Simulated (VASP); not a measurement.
**TePb: single point with PBE+D3(BJ)**

The system is TePb.

```
Te Pb
1.0
     0.00000    3.26686    3.26686
     3.26686    0.00000    3.26686
     3.26686    3.26686    0.00000
Te Pb
1 1
Direct
  0.50000 0.50000 0.50000
  0.00000 0.00000 0.00000
```

```yaml
Program: VASP 6.6.1
Task: single point
Functional: PBE
Dispersion: D3(BJ)
Potentials_or_basis: VASP PAW PBE potentials, release 64 (Te, Pb_d)
Cutoff: 500 eV
k_mesh: 8 × 8 × 8
Occupations: gaussian, width 0.02 eV
Spin: no spin polarisation
```

```yaml
Pressure: -1.2 GPa
Band_gap_on_the_k_mesh: 0.80 eV
Dispersion_energy_per_atom: -0.389 eV
```

Levels at points of the mesh, in eV from the valence-band top:
```
           k point  band 8  band 9  band 10  band 11  band 12  band 13
(0.00, 0.00, 0.00)   -1.22   -1.22    -1.22     4.04     4.04     4.04
(0.50, 0.00, 0.00)   -0.78   -0.78     0.00     0.80     1.36     1.36
(0.50, 0.50, 0.00)   -4.24   -2.61    -2.61     3.44     5.36     5.36
```

It took 26 s on 1 thread of Intel(R) Xeon(R) Platinum 8259CL CPU @ 2.50GHz (Skylake/Cascade Lake), on a shared host, peak memory 0.22 GiB.

Caveat: spin-orbit coupling is left out, which moves the levels of the heavy elements. A k mesh can miss the band edges.
